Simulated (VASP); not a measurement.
Wanted: the native input for a VASP 6.6.1 run.

```yaml
Task: single point
Functional: PBE
Dispersion: D3(BJ)
Potentials_or_basis: VASP PAW PBE potentials, release 64 (Ga_d, N, H)
Cutoff: 520 eV
k_mesh: 6 × 6 × 1
Occupations: gaussian, width 0.05 eV
Spin: no spin polarisation
Dipole_correction: yes
Further_INCAR_settings: ALGO = Normal; EDIFF = 1e-06; NBANDS = 48; NELMDL = -8
```

The structure of Ga2HN2 lies in POSCAR:

```
Ga2HN2
1.0
    6.4131457415     -0.0000000001      0.0000000000
   -3.2065728707      5.5539471303      0.0000000000
    0.0000000000      0.0000000000     18.0000000000
Ga N H
4 4 2
Direct
    0.1666666667      0.3333333333      0.2222222222
    0.1666666667      0.8333333333      0.2222222222
    0.6666666667      0.3333333333      0.2222222222
    0.6666666667      0.8333333333      0.2222222222
    0.3333333333      0.1666666667      0.2222222222
    0.3333333333      0.6666666667      0.2222222222
    0.8333333333      0.1666666667      0.2222222222
    0.8333333333      0.6666666667      0.2222222222
    0.8420764735      0.8420765222      0.2472222222
    0.6579235265      0.6579234778      0.2472222222
```

One way to write it, as run:

INCAR

```
PREC = Accurate
ENCUT = 520
EDIFF = 1E-6
ISMEAR = 0
SIGMA = 0.05
LREAL = False
LASPH = True
NELM = 120
ALGO = Normal
ISIF = 2
LWAVE = False
LCHARG = False
LDIPOL = True
IDIPOL = 3
DIPOL = 0.5 0.5 0.227
GGA = PE
IVDW = 12
NBANDS = 48
GGA_COMPAT = False
NELMDL = -8
```

KPOINTS

```
Automatic mesh
0
Gamma
  6 6 1
```

Potentials or basis: VASP PAW PBE potentials, release 64 (Ga_d, N, H).

Launch:

```console
$ cat potpaw_PBE.64/Ga_d/POTCAR potpaw_PBE.64/N/POTCAR potpaw_PBE.64/H/POTCAR > POTCAR
$ mpirun -np 1 vasp_std > vasp.out
```

It gave:

| Item | Value |
| --- | --- |
| Largest force | 25.211 eV/Å |
| Band gap on the k mesh | zero (bands 37 and 38 overlap by 0.60 eV) |
| Dispersion energy per atom | -0.084 eV |

Run time: 17 min on 1 thread of Oxide Virtual Turin-like Processor (shared host), peak memory 0.79 GiB.
